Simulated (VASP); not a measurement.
SnO:

```
CELL_PARAMETERS angstrom
3.79265 0.00000 0.00000
0.00000 3.79265 0.00000
0.00000 0.00000 4.75821
ATOMIC_POSITIONS crystal
Sn 0.50000 0.00000 0.24103
Sn 0.00000 0.50000 0.75897
O 0.00000 0.00000 0.00000
O 0.50000 0.50000 0.00000
```

Base run:

```yaml
Program: VASP 6.6.1
Functional: HSE06
Potentials_or_basis: VASP PAW PBE potentials, release 64 (Sn_d, O)
Cutoff: 520 eV
k_mesh: 4 × 4 × 4
Occupations: fermi-dirac, width 0.02 eV
Spin: no spin polarisation
```

Its results: band gap on the k mesh 0.25 eV (least direct gap 2.55 eV); pressure 1.2 GPa; largest force 0.055 eV/Å.

**Question.** The run is repeated on the same cell with these changes: functional from HSE06 to PBE0; occupations from fermi-dirac, width 0.02 eV to gaussian, width 0.01 eV. What comes out?

**Answer.** Band gap on the k mesh 0.92 eV (least direct gap 3.25 eV); pressure 1.1 GPa; largest force 0.063 eV/Å.

Caveats: the PAW data sets were made with another functional, which shifts forces and pressure a little; spin-orbit coupling is left out, which moves the levels of the heavy elements.

A k mesh can miss the band edges.

Wall time of the runs with 4 atoms in the input: PBE0 single point, 19 min on 4 MPI ranks of virtual AMD Turin; HSE06 single point, 26 min on 4 MPI ranks of AMD EPYC 7R43 (Zen 3). Launch command: `mpirun -np 4 vasp_std > vasp.out`. Each time covers all that its run computed. The hosts were shared, so the times are rough.
